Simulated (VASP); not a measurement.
**HfC: single point with PBEsol**

System: HfC, a slab with vacuum.

```
Hf C
1.0
     3.25787    0.00000    0.00000
    -1.62893    2.82140    0.00000
     0.00000    0.00000   26.97017
Hf C
5 5
Cartesian
  0.0000 1.8809 7.6370
  0.0000 0.0000 10.2191
  1.6289 0.9405 12.8255
  0.0000 1.8809 15.4678
  0.0000 0.0000 18.1449
  1.6289 0.9405 8.7777
  0.0000 1.8809 11.5041
  0.0000 0.0000 14.1726
  1.6289 0.9405 16.8163
  0.0000 1.8809 19.2857
```

```
Program                : VASP 6.6.1
Task                   : single point
Functional             : PBEsol
Potentials or basis    : VASP PAW PBE potentials, release 64 (Hf_pv, C)
Cutoff                 : 640 eV
k mesh                 : 12 × 12 × 1
Occupations            : gaussian, width 0.1 eV
Spin                   : no spin polarisation
Dipole correction      : yes
Second try             : not_converged
Further INCAR settings : ALGO = Normal; EDIFF = 1e-06; NBANDS = 46; AMIX = 0.1; BMIX = 0.0001; NELMDL = -8
```

```json
{"Largest force": "0.052 eV/Å", "Band gap on the k mesh": "zero (bands 35 and 36 overlap by 0.83 eV)"}
```

Forces on the atoms (eV/Å):
```
Hf   0.000  0.000  0.044
Hf   0.000  0.000 -0.008
Hf   0.000  0.000  0.004
Hf   0.000  0.000  0.002
Hf   0.000  0.000 -0.049
C    0.000  0.000 -0.008
C    0.000  0.000 -0.008
C    0.000  0.000 -0.005
C    0.000  0.000 -0.023
C    0.000  0.000  0.052
```

Levels at points of the mesh, in eV from the Fermi level:
```csv
k point,band 31,band 32,band 33,band 34,band 35,band 36,band 37,band 38,band 39,band 40
"(0.00, 0.00, 0.00)",-0.87,-0.87,-0.60,0.24,0.72,0.72,1.45,1.45,1.63,2.14
"(0.50, 0.00, 0.00)",-2.11,-1.86,-0.92,-0.91,0.14,0.31,0.42,0.96,2.15,2.84
```

Wall time 68 min on 4 MPI ranks on AMD EPYC 7R43 64-Core Processor (Zen 3), on a shared host, peak memory 0.49 GiB a rank.

Caveat: the PAW data sets were made with another functional, which shifts forces and pressure a little; spin-orbit coupling is left out, which moves the levels of the heavy elements.
